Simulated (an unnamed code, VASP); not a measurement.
# ZnF2 in VASP and in the unnamed code

File INCAR:

```
SYSTEM = ZnF2
PREC = Accurate ; ENCUT = 600
EDIFF = 1E-6 ; ISMEAR = 0
SIGMA = 0.01 ; LREAL = .False.
LASPH = .True. ; NELM = 120
ALGO = Normal ; ISIF = 2
LWAVE = .False. ; LCHARG = .False.
GGA = PE ; NBANDS = 20
GGA_COMPAT = .False.
```

The input KPOINTS:

```
regular mesh
0
Gamma
  8 8 8
  0 0 0
```

File POSCAR:

```
ZnF2
1.0
    0.0000000000      2.3444888870      2.3444888870
    2.3444888870      0.0000000000      2.3444888870
    2.3444888870      2.3444888870      0.0000000000
Zn F
1 2
Direct
    0.0000000000      0.0000000000      0.0000000000
    0.2500000000      0.2500000000      0.2500000000
    0.7500000000      0.7500000000      0.7500000000
```

Input for the unnamed code:

```yaml
crystal:
  lattice:
    - [0.0, 2.344488887, 2.344488887]
    - [2.344488887, 0.0, 2.344488887]
    - [2.344488887, 2.344488887, 0.0]
  atoms:
    - { symbol: Zn, position: [0.0, 0.0, 0.0] }
    - { symbol: F, position: [0.25, 0.25, 0.25] }
    - { symbol: F, position: [0.75, 0.75, 0.75] }
scf:
  occupations: { method: fixed }
output:
  forces: true
  stress: true
  eigenvalues: true
hamiltonian:
  xc: pbe
basis:
  ecutwfc: 560
kpoints:
  mp_grid: { grid: [8, 8, 8] }
```

Alike in both runs: task single point; functional PBE; k mesh 8 × 8 × 8; no spin polarisation.

|  | VASP | unnamed code |
| --- | --- | --- |
| version | VASP 6.6.1 | unnamed code |
| potentials or method | VASP PAW PBE potentials, release 64 (Zn, F), cutoff 600 eV | scalar-relativistic, plane waves, PAW |
| occupations | gaussian, width 0.01 eV | fixed |
| valence electrons in the cell | 26 | 26 |

The unnamed code gave:

| Property | Result |
| --- | --- |
| gap on the k mesh at the Fermi level (eV) | 4.52 |
| least direct gap on the mesh (eV) | 5.01 |

Problem. Which values does VASP return?

Solution. gap on the k mesh at the Fermi level (eV): 4.45; least direct gap on the mesh (eV): 4.89.

Time and hardware:

|  | VASP | unnamed code |
| --- | --- | --- |
| wall time | not given | 1.1 s |
| run on | 1 core | 1 thread |
| processor | Intel Xeon Platinum 8259CL (Skylake/Cascade Lake) | Intel Xeon at 2.3 GHz |
| launch command | `mpirun -np 1 vasp_std > vasp.out` | `dft run input.yaml --threads 1 --pin off --max-ram 2867MiB --backend cpu --events-out ev --progress --plain --runs-dir out` |

Each time is that of a single run on a host shared with other jobs, which can slow it. A time includes anything else that the run computed. The unnamed code was a development build.
